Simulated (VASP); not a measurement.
# Al2InN3 (P1) in VASP: further runs

Al2InN3 is run at these levels: r2SCAN; tasks: relaxation of cell and atoms.

Program: VASP 6.6.1. These are calculated values, not measurements. Logs are shortened: lines on timing, memory, paths and dates and some standing lists are left out, and cuts for length are marked.

## Step 1: The cell of the first run

The typed cell holds 24 atoms: a = 5.590 Å, b = 7.670 Å, c = 7.736 Å, α = 78.63°, β = 68.76°, γ = 68.57°.

## Step 2: Relaxation of cell and atoms, r2SCAN

The input, POSCAR:

```
Al2InN3
1.0
    0.0000170595      5.5904748554     -0.0040747736
    4.8547019366      2.7990271889     -5.2372449663
   -4.9062228983      2.7989975226     -5.2856165288
In Al N
4 8 12
Direct
    0.1723644664      0.1713859394      0.8271771462
    0.1552724776      0.8367283907      0.1784942488
    0.5768152541      0.4239061520      0.0929135469
    0.6603435182      0.9953540988      0.0017417100
    0.6648641570      0.6677368130      0.3471739514
    0.6641302039      0.3411607151      0.6587999340
    0.5726814010      0.0841374646      0.4285471711
    0.0879770662      0.5879430733      0.9105720688
    0.0843448271      0.9125313781      0.5831186244
    0.1624522930      0.5033769842      0.5113801284
    0.5897798882      0.7436165265      0.7367309941
    0.0680357171      0.2642248253      0.2710174339
    0.8796719403      0.4956266729      0.1529609937
    0.3676458256      0.9593969419      0.6325481772
    0.8473985221      0.1441224165      0.4838776398
    0.3499689050      0.6601255558      0.9510884910
    0.7328287060      0.8961269656      0.2602191897
    0.2822178485      0.4172134763      0.7201574955
    0.7554893621      0.2414337505      0.8735202401
    0.2840447953      0.7139603429      0.4147439738
    0.8641931580      0.7945524994      0.7926077172
    0.3340494405      0.3066180796      0.3437319987
    0.7818101314      0.5565985118      0.5586509526
    0.2319768035      0.0931698349      0.0885109344
```

The input, INCAR.step1:

```
  ALGO = Normal
  EDIFF = 1E-4
  ENCUT = 600
  GGA = PE
  ISMEAR = 0
  ISYM = 0
  KPAR = 4
  LASPH = True
  LCHARG = False
  LREAL = Auto
  LWAVE = True
  NELM = 80
  PREC = Accurate
  SIGMA = 0.1
```

The input, INCAR.step2:

```
  ALGO = Normal
  EDIFF = 1E-6
  EDIFFG = -0.04
  ENCUT = 600
  IBRION = 2
  ISIF = 3
  ISMEAR = 0
  ISTART = 1
  ISYM = 0
  KPAR = 4
  LASPH = True
  LCHARG = False
  LMIXTAU = True
  LREAL = Auto
  LWAVE = False
  METAGGA = R2SCAN
  NELM = 80
  NSW = 45
  PREC = Accurate
  SIGMA = 0.1
```

The input, KPOINTS:

```
k-points
0
Gamma
  4 3 3
```

Potentials or basis: VASP PAW PBE potentials, release 64 (In_d, Al, N).

Started as:

```console
cat potpaw_PBE.64/In_d/POTCAR potpaw_PBE.64/Al/POTCAR potpaw_PBE.64/N/POTCAR > POTCAR
cp INCAR.step1 INCAR
mpirun -np 4 vasp_std > vasp.out
cp INCAR.step2 INCAR
mpirun -np 4 vasp_std > vasp.out
```

OUTCAR:

```text
EDIFF = 1E-6
   EDIFFG = -0.04
   ENCUT = 600
   IBRION = 2
   ISIF = 3
   ISMEAR = 0
   ISTART = 1
   ISYM = 0
   LASPH = True
   LREAL = Auto
   METAGGA = R2SCAN
   NELM = 80
   NSW = 45
   PREC = Accurate

 ion  position               nearest neighbor table
   1  0.172  0.171  0.827-  19 2.10  24 2.10  18 2.12  14 2.14   7 3.11  10 3.16   6 3.21   8 3.22
                             4 3.22   9 3.26   6 3.28  11 3.29   3 3.31   4 3.34   2 3.35  12 3.44
   2  0.155  0.837  0.178-  24 2.10  17 2.10  20 2.13  16 2.14   9 3.15   5 3.20   3 3.20   7 3.21
                             4 3.22  10 3.25   4 3.26   8 3.28   5 3.29  12 3.32   1 3.35  11 3.43
   3  0.577  0.424  0.093-  19 2.13  16 2.15  22 2.17  13 2.18   2 3.20   5 3.23  10 3.24  12 3.24
                            12 3.25   8 3.26   8 3.28   7 3.30  11 3.31   1 3.31   4 3.33   6 3.37
   4  0.660  0.995  0.002-  19 2.11  24 2.11  17 2.12  21 2.16   8 3.19   1 3.22   2 3.22   2 3.26
                             9 3.26  11 3.28   5 3.29   3 3.33   7 3.33   1 3.34  12 3.36   6 3.36
   5  0.665  0.668  0.347-  17 1.87  20 1.91  23 1.91  13 1.94  11 3.03  12 3.11   6 3.12   9 3.16
                             7 3.20   2 3.20  10 3.21   3 3.23  10 3.23   4 3.29   2 3.29
   6  0.664  0.341  0.659-  19 1.85  18 1.89  23 1.92  15 1.96  12 3.04  11 3.11   5 3.12  10 3.15
                             7 3.18   8 3.19  10 3.21   1 3.21   1 3.28   9 3.28   4 3.36   3 3.37
   7  0.573  0.084  0.429-  17 1.88  14 1.90  22 1.91  15 1.96   1 3.11  11 3.17   6 3.18   5 3.20
                             9 3.20   2 3.21  12 3.21  10 3.22   9 3.23  12 3.28   3 3.30   4 3.33
   8  0.088  0.588  0.911-  16 1.88  18 1.90  21 1.93  13 1.97  10 3.13   9 3.18   4 3.19  11 3.19
                             6 3.19   1 3.22   3 3.26  11 3.26   2 3.28   3 3.28  12 3.35
   9  0.084  0.913  0.583-  14 1.92  20 1.94  21 1.94  15 1.99  10 3.14   2 3.15   5 3.16   8 3.18
                            11 3.20   7 3.20  11 3.22   7 3.23  12 3.24   1 3.26   4 3.26   6 3.28
  10  0.162  0.503  0.511-  18 1.88  20 1.89  23 1.92  22 1.92  11 3.10   8 3.13   9 3.14  12 3.14
                             6 3.15   1 3.16   6 3.21   5 3.21   7 3.22   5 3.23   3 3.24   2 3.25
  11  0.590  0.744  0.737-  16 1.89  14 1.90  21 1.92  23 1.92   5 3.03  10 3.10   6 3.11   7 3.17
                             8 3.19   9 3.20   9 3.22   8 3.26   4 3.28   1 3.29   3 3.31   2 3.43
  12  0.068  0.264  0.271-  24 1.86  22 1.91  13 1.95  15 1.96   6 3.04   5 3.11  10 3.14   7 3.21
                             9 3.24   3 3.24   3 3.25   7 3.28   2 3.32   8 3.35   4 3.36   1 3.44
  13  0.880  0.496  0.153-   5 1.94  12 1.95   8 1.97   3 2.18
  14  0.368  0.959  0.633-   7 1.90  11 1.90   9 1.92   1 2.14
  15  0.847  0.144  0.484-   7 1.96   6 1.96  12 1.96   9 1.99
  16  0.350  0.660  0.951-   8 1.88  11 1.89   2 2.14   3 2.15
  17  0.733  0.896  0.260-   5 1.87   7 1.88   2 2.10   4 2.12
  18  0.282  0.417  0.720-  10 1.88   6 1.89   8 1.90   1 2.12
  19  0.755  0.241  0.874-   6 1.85   1 2.10   4 2.11   3 2.13
  20  0.284  0.714  0.415-  10 1.89   5 1.91   9 1.94   2 2.13
  21  0.864  0.795  0.793-  11 1.92   8 1.93   9 1.94   4 2.16
  22  0.334  0.307  0.344-   7 1.91  12 1.91  10 1.92   3 2.17
  23  0.782  0.557  0.559-   5 1.91   6 1.92  10 1.92  11 1.92
  24  0.232  0.093  0.089-  12 1.86   2 2.10   1 2.10   4 2.11

IMPORTANT INFORMATION: All symmetrisations will be switched off!
NOSYMM: (Re-)initialisation of all symmetry stuff for point group C_1.

----------------------------------------------------------------------------------------

                                     Primitive cell

  volume of cell :     286.9885

  direct lattice vectors                    reciprocal lattice vectors
     0.000017060  5.590474855 -0.004074774    -0.000472314  0.178945071  0.095198750
     4.854701937  2.799027189 -5.237244966     0.102922930 -0.000069975 -0.095572332
    -4.906222898  2.798997523 -5.285616529    -0.101980662 -0.000068618 -0.094568382

  length of vectors
     5.590476340  7.670164205  7.735835595     0.202692782  0.140453569  0.139079973

  position of ions in fractional coordinates (direct lattice)
     0.172364466  0.171385939  0.827177146
     0.155272478  0.836728391  0.178494249
     0.576815254  0.423906152  0.092913547
     0.660343518  0.995354099  0.001741710
     0.664864157  0.667736813  0.347173951
     0.664130204  0.341160715  0.658799934
[... 16 lines left out ...]
     0.781810131  0.556598512  0.558650953
     0.231976803  0.093169835  0.088510934

  ion indices of the primitive-cell ions
   primitive index   ion index
                 1           1
                 2           2
                 3           3
[... 122 lines left out ...]
  volume of cell :      286.99
 maximum number of plane-waves:      9596
 NGX is ok and might be reduce to    48

--------------------------------------- Ionic step        1  -------------------------------------------

 number of electron     136.0000009 magnetization

 Free energy of the ion-electron system (eV)
  ---------------------------------------------------
  ext. energy  EPLUGINS =         0.00000000
  ---------------------------------------------------
  free energy    TOTEN  =      -280.01692514 eV

  energy without entropy =     -280.01692514  energy(sigma->0) =     -280.01692514

------------------------ aborting loop because EDIFF is reached ----------------------------------------

  FORCE on cell =-STRESS in cart. coord.  units (eV):
  Direction    XX          YY          ZZ          XY          YZ          ZX
  --------------------------------------------------------------------------------------
  -------------------------------------------------------------------------------------
  Total        0.0758409      0.0695912      0.0127344     -0.0139905     -0.0353463      0.0125723
  in kB        0.4233985      0.3885085      0.0710927     -0.0781049     -0.1973288      0.0701878
  external PRESSURE =       0.2943332 kB  Pullay stress =       0.0000000 kB

 VOLUME and BASIS-vectors are now :
 -----------------------------------------------------------------------------
  energy-cutoff  :      600.00
  volume of cell :      286.99
      direct lattice vectors                 reciprocal lattice vectors
     0.000017060  5.590474855 -0.004074774    -0.000472314  0.178945071  0.095198750
     4.854701937  2.799027189 -5.237244966     0.102922930 -0.000069975 -0.095572332
    -4.906222898  2.798997523 -5.285616529    -0.101980662 -0.000068618 -0.094568382

 POSITION                                       TOTAL-FORCE (eV/Angst)
 -----------------------------------------------------------------------------------
     -3.22628      3.75858     -5.27043         0.019083      0.013945      0.006365
      3.18634      3.70968     -5.32624        -0.027873      0.012509      0.007465
      1.60209      4.67126     -2.71356        -0.014337     -0.008370     -0.014874
      4.82361      6.48253     -5.22481         0.003139      0.011142      0.016201
      1.53836      6.55766     -5.33484        -0.017252     -0.009180     -0.005184
     -1.57597      6.51170     -5.27161         0.016700     -0.010522      0.010041
[... 16 lines left out ...]
     -0.03873      7.49229     -5.87104        -0.003933      0.000757     -0.010996
      0.01806      1.80539     -0.95673         0.013318      0.006223     -0.053234
 -----------------------------------------------------------------------------------
    total drift:                               -0.009328      0.024463     -0.001355

  FREE ENERGIE OF THE ION-ELECTRON SYSTEM (eV)
  ---------------------------------------------------
  free  energy   TOTEN  =      -280.0169251355 eV

  energy  without entropy=     -280.0169251355  energy(sigma->0) =     -280.01692514

--------------------------------------- Ionic step        2  -------------------------------------------

 number of electron     136.0000010 magnetization

 Free energy of the ion-electron system (eV)
  ---------------------------------------------------
  ext. energy  EPLUGINS =         0.00000000
  ---------------------------------------------------
  free energy    TOTEN  =      -280.01750117 eV

  energy without entropy =     -280.01750117  energy(sigma->0) =     -280.01750117

 E-fermi :   6.6887     XC(G=0): -11.5148

 val. band max:        6.2099524297   @ k =   0.0000   0.0000   0.0000
 cond. band min:       8.7604917632   @ k =   0.0000   0.0000   0.0000
 fundamental gap:      2.5505393335
 Fermi energy:         6.6886737343

 k-point     1 :       0.0000    0.0000    0.0000
  band No.  band energies     occupation
      1      -9.5743      2.00000
      2      -9.0873      2.00000
      3      -9.0017      2.00000
      4      -8.8648      2.00000
      5      -8.6119      2.00000
      6      -8.4671      2.00000
[... 1566 lines left out ...]
     79      13.2495      0.00000
     80      13.4902      0.00000
 [bands above 80 left out]

------------------------ aborting loop because EDIFF is reached ----------------------------------------

  FORCE on cell =-STRESS in cart. coord.  units (eV):
  Direction    XX          YY          ZZ          XY          YZ          ZX
  --------------------------------------------------------------------------------------
  -------------------------------------------------------------------------------------
  Total       -0.1032283     -0.1423594     -0.0443533      0.0065952     -0.0061702      0.0100781
  in kB       -0.5761120     -0.7945004     -0.2475335      0.0368077     -0.0344357      0.0562452
  external PRESSURE =      -0.5393820 kB  Pullay stress =       0.0000000 kB

 VOLUME and BASIS-vectors are now :
 -----------------------------------------------------------------------------
  energy-cutoff  :      600.00
  volume of cell :      287.08
      direct lattice vectors                 reciprocal lattice vectors
    -0.000140258  5.591257174 -0.004472197    -0.000469608  0.178926795  0.095209038
     4.855231110  2.799654088 -5.237455269     0.102909655 -0.000073863 -0.095572488
    -4.907182984  2.799902810 -5.286074744    -0.101962730 -0.000078195 -0.094563393

 POSITION                                       TOTAL-FORCE (eV/Angst)
 -----------------------------------------------------------------------------------
     -3.22609      3.76024     -5.27061         0.006120      0.000824     -0.005847
      3.18524      3.71109     -5.32620         0.007120     -0.001481     -0.006205
      1.60145      4.67166     -2.71463         0.005715     -0.003709      0.009957
      4.82419      6.48421     -5.22450        -0.008584      0.004928     -0.004343
      1.53744      6.55847     -5.33565        -0.005944      0.008420     -0.006076
     -1.57573      6.51252     -5.27177         0.012123     -0.002232      0.003938
[... 16 lines left out ...]
     -0.03929      7.49379     -5.87226         0.001387      0.001460      0.012857
      0.01863      1.80601     -0.95945        -0.001274     -0.004913      0.007909
 -----------------------------------------------------------------------------------
    total drift:                               -0.012476      0.023566     -0.002056

  FREE ENERGIE OF THE ION-ELECTRON SYSTEM (eV)
  ---------------------------------------------------
  free  energy   TOTEN  =      -280.0175011689 eV

  energy  without entropy=     -280.0175011689  energy(sigma->0) =     -280.01750117

 reached required accuracy - stopping structural energy minimisation
```

It took 22 min on 4 MPI ranks of Intel Xeon Platinum 8488C (Sapphire Rapids), shared host; peak memory 0.8 GiB.

What came out:

* Free energy: -280.0175 eV
* Relaxed volume: 11.96 Å³/atom
* Relaxed cell: a = 5.591 Å, b = 7.671 Å, c = 7.737 Å, α = 78.63°, β = 68.75°, γ = 68.56°
* Space group after relaxing (to 0.1 Å): P1 (No. 1)
* Energy gained by relaxing: 0.0 meV/atom
* Ionic steps: 2
* Pressure after relaxing: -0.1 GPa
* Largest force after relaxing: 0.023 eV/Å
* Band gap on the k mesh: 2.55 eV

Forces in eV/Å, atoms in the order of the input:
```
In   0.006  0.001 -0.006
In   0.007 -0.001 -0.006
In   0.006 -0.004  0.010
In  -0.009  0.005 -0.004
Al  -0.006  0.008 -0.006
Al   0.012 -0.002  0.004
Al  -0.015  0.003 -0.002
Al   0.008 -0.005  0.006
Al  -0.005  0.005 -0.003
Al  -0.011 -0.001 -0.007
Al   0.011  0.008  0.007
Al  -0.007 -0.005 -0.018
N    0.001  0.006 -0.011
N    0.001 -0.001  0.000
N   -0.002 -0.005 -0.003
N    0.002  0.000 -0.003
N   -0.003  0.005  0.002
N    0.019 -0.006  0.010
N    0.005  0.006 -0.001
N   -0.013 -0.004  0.010
N   -0.001 -0.005  0.013
N   -0.008 -0.004 -0.013
N    0.001  0.001  0.013
N   -0.001 -0.005  0.008
```

Step by step:
```csv
step,energy change (eV),largest force (eV/Å),pressure (GPa),volume (Å³)
1,0.0000,0.0645,0.03,286.99
2,-0.0006,0.0227,-0.05,287.08
```

Final structure:
```xyz
24
Lattice="-0.0001 5.5913 -0.0045 4.8552 2.7997 -5.2375 -4.9072 2.7999 -5.2861" Properties=species:S:1:pos:R:3 pbc="T T T"
In   -3.2261    3.7602   -5.2706
In    3.1852    3.7111   -5.3262
In    1.6014    4.6717   -2.7146
In    4.8242    6.4842   -5.2245
Al    1.5374    6.5585   -5.3357
Al   -1.5757    6.5125   -5.2718
Al   -1.6945    4.6376   -2.7094
Al   -1.6139    4.6877   -7.8927
Al    1.5691    4.6591   -7.8615
Al   -0.0651    3.7487   -5.3401
Al   -0.0048    7.4421   -7.7910
Al   -0.0474    1.8788   -2.8179
N     1.6564    6.7361   -3.4085
N     1.5539    6.5128   -8.3689
N    -1.6755    6.4960   -3.3164
N    -1.4598    6.4667   -8.4847
N     3.0722    7.3336   -6.0737
N    -1.5073    4.7636   -5.9939
N    -3.1128    7.3447   -5.8846
N     1.4302    4.7493   -5.9337
N    -0.0319    9.2757   -8.3541
N    -0.1998    3.6879   -3.4239
N    -0.0393    7.4938   -5.8723
N     0.0186    1.8060   -0.9595
```

Caveat: the PAW data sets were made with another functional, which shifts forces and pressure a little; spin-orbit coupling is left out, which moves the levels of the heavy elements.

## Step 3: Relaxation of cell and atoms, r2SCAN

The input, POSCAR:

```
Al2InN3
1.0
   -0.0008291879      5.6258073583      0.0101004310
    4.8602295302      2.8028255208     -5.2193209586
   -4.8839747957      2.8042674719     -5.2408290891
In Al N
4 8 12
Direct
    0.1665472738      0.1648215608      0.8263076504
    0.1647749896      0.8301791663      0.1765459169
    0.0739338095      0.5933056111      0.9171727086
    0.0705331744      0.2617073280      0.2689423858
    0.6466450493      0.6770726726      0.3508166930
    0.6631277676      0.3365388781      0.6728281133
    0.5789247306      0.0847522573      0.4220160759
    0.5814813118      0.4196129849      0.0891238250
    0.0732658934      0.9163640649      0.5906824859
    0.1750790145      0.5026407803      0.5014416827
    0.6575325212      0.0085115278      0.0029455563
    0.5942555955      0.7490728805      0.7425842369
    0.8083686958      0.4998831158      0.1629572173
    0.3690938261      0.9560602823      0.6258442566
    0.8329006834      0.1336242746      0.5052512093
    0.3994460194      0.6357622727      0.9640006519
    0.7362231008      0.9035985749      0.2339403483
    0.2956108820      0.4003564705      0.7052915101
    0.7369691828      0.2377164541      0.9051966516
    0.2684058399      0.7228722559      0.4243372761
    0.8274520128      0.8389560978      0.8064659245
    0.3809969673      0.3202164334      0.3207788484
    0.7876120040      0.5563879146      0.5601274205
    0.2906493881      0.0656110355      0.0626841985
```

The input, INCAR.step1:

```
ALGO = Normal ; EDIFF = 1E-4
ENCUT = 600 ; GGA = PE
ISMEAR = 0 ; ISYM = 0
KPAR = 4 ; LASPH = True
LCHARG = False ; LREAL = Auto
LWAVE = True ; NELM = 80
PREC = Accurate ; SIGMA = 0.1
```

The input, INCAR.step2:

```
ALGO = Normal ; EDIFF = 1E-6
EDIFFG = -0.04 ; ENCUT = 600
IBRION = 2 ; ISIF = 3
ISMEAR = 0 ; ISTART = 1
ISYM = 0 ; KPAR = 4
LASPH = True ; LCHARG = False
LMIXTAU = True ; LREAL = Auto
LWAVE = False ; METAGGA = R2SCAN
NELM = 80 ; NSW = 45
PREC = Accurate ; SIGMA = 0.1
```

KPOINTS is that of step 2.

Potentials or basis: VASP PAW PBE potentials, release 64 (In_d, Al, N).

Started as:

```console
cat potpaw_PBE.64/In_d/POTCAR potpaw_PBE.64/Al/POTCAR potpaw_PBE.64/N/POTCAR > POTCAR
cp INCAR.step1 INCAR
mpirun -np 4 vasp_std > vasp.out
cp INCAR.step2 INCAR
mpirun -np 4 vasp_std > vasp.out
```

It took 22 min on 4 MPI ranks of Intel Xeon Platinum 8488C (Sapphire Rapids), shared host; peak memory 0.78 GiB.

The run converged. Its results:

| Property | Result |
| --- | --- |
| Free energy | -280.0354 eV |
| Relaxed volume | 11.96 Å³/atom |
| Relaxed cell | a = 5.627 Å, b = 7.664 Å, c = 7.694 Å, α = 78.77°, β = 68.69°, γ = 68.62° |
| Space group after relaxing (to 0.1 Å) | P1 (No. 1) |
| Energy gained by relaxing | 0.0 meV/atom |
| Ionic steps | 2 |
| Pressure after relaxing | 0.0 GPa |
| Largest force after relaxing | 0.028 eV/Å |
| Band gap on the k mesh | 2.51 eV |

Forces in eV/Å, atoms in the order of the input:
```
In   0.014 -0.003  0.008
In  -0.017  0.001  0.001
In   0.007  0.001  0.002
In  -0.004  0.005 -0.014
Al  -0.012 -0.002 -0.018
Al   0.007  0.010  0.003
Al  -0.003 -0.003 -0.002
Al  -0.011 -0.005  0.001
Al  -0.001  0.000  0.004
Al   0.012 -0.013  0.003
Al   0.002  0.026  0.010
Al   0.011  0.005  0.019
N    0.008  0.000  0.003
N   -0.005 -0.003 -0.003
N   -0.003  0.000  0.005
N    0.004 -0.005 -0.005
N    0.009  0.000  0.004
N   -0.017 -0.003 -0.007
N   -0.007  0.003 -0.001
N    0.004 -0.004 -0.003
N    0.001  0.000 -0.010
N    0.003 -0.002  0.008
N   -0.002  0.005  0.003
N    0.002 -0.014 -0.011
```

The path:
| step | energy change (eV) | largest force (eV/Å) | pressure (GPa) | volume (Å³) |
| --- | --- | --- | --- | --- |
| 1 | 0.0000 | 0.0585 | 0.03 | 286.98 |
| 2 | -0.0005 | 0.0279 | -0.05 | 287.09 |

Final structure:
```
In Al N
1.0
    -0.00079    5.62657    0.01003
     4.86055    2.80331   -5.22024
    -4.88430    2.80468   -5.24179
In Al N
4 8 12
Direct
  0.16664 0.16475 0.82635
  0.16484 0.83026 0.17656
  0.07388 0.59336 0.91713
  0.07045 0.26173 0.26892
  0.64658 0.67710 0.35074
  0.66303 0.33645 0.67291
  0.57894 0.08470 0.42203
  0.58150 0.41965 0.08904
  0.07330 0.91634 0.59070
  0.17520 0.50257 0.50143
  0.65744 0.00854 0.00293
  0.59422 0.74910 0.74268
  0.80789 0.50001 0.16314
  0.36925 0.95587 0.62564
  0.83272 0.13353 0.50545
  0.40000 0.63558 0.96383
  0.73584 0.90367 0.23401
  0.29591 0.40044 0.70495
  0.73659 0.23779 0.90528
  0.26843 0.72278 0.42459
  0.82725 0.83916 0.80633
  0.38117 0.32033 0.32089
  0.78764 0.55641 0.56012
  0.29111 0.06552 0.06262
```

Levels at points of the mesh, in eV from the valence-band top:
```
           k point  band 66  band 67  band 68  band 69  band 70  band 71
(0.00, 0.00, 0.00)    -0.38    -0.14     0.00     2.51     4.79     5.05
(0.50, 0.00, 0.00)    -0.62    -0.31    -0.20     4.58     4.82     5.05
```

Caveat: the PAW data sets were made with another functional, which shifts forces and pressure a little; spin-orbit coupling is left out, which moves the levels of the heavy elements.
